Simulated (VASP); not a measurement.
Crystal: Cd.

```
CELL_PARAMETERS angstrom
0.00000 3.07726 3.07726
3.07726 0.00000 3.07726
3.07726 3.07726 0.00000
ATOMIC_POSITIONS crystal
Cd 0.12500 0.12500 0.12500
Cd 0.87500 0.87500 0.87500
```

This isn't the form of Cd at room conditions, which is hcp.

| Quantity | Value |
| --- | --- |
| Program | VASP 6.6.1 |
| Task | relaxation of cell and atoms |
| Functional | LDA |
| Potentials or basis | VASP PAW LDA potentials, release 64 (Cd) |
| Cutoff | 600 eV |
| k mesh | 9 × 9 × 9 |
| Occupations | fermi-dirac, width 0.1 eV |
| Spin | no spin polarisation |

At the start: pressure 3.2 GPa; volume 29.14 Å³/atom.

Question: How do energy, volume and symmetry change on relaxing?

Answer: Over 3 steps the energy falls by 23.8 meV/atom and the volume is 31.74 Å³/atom (+8.9 %); space group Fd-3m (No. 227, to 0.1 Å) before and after.

The path:
| step | energy change (eV) | largest force (eV/Å) | pressure (GPa) | volume (Å³) |
| --- | --- | --- | --- | --- |
| 1 | 0.0000 | 0.0000 | 3.22 | 58.28 |
| 2 | -0.0476 | 0.0000 | 0.05 | 63.36 |
| 3 | -0.0476 | 0.0000 | 0.02 | 63.47 |

Final structure:
```
Cd
1.0
     0.00000    3.16606    3.16606
     3.16606    0.00000    3.16606
     3.16606    3.16606    0.00000
Cd
2
Direct
  0.12500 0.12500 0.12500
  0.87500 0.87500 0.87500
```

The LDA cell relaxation behind this (2 atoms in its input) took 43 s of wall time on one MPI rank of Intel Xeon 8481C. Launch command: `mpirun -np 1 vasp_std > vasp.out`. The host was shared, so the time is rough.
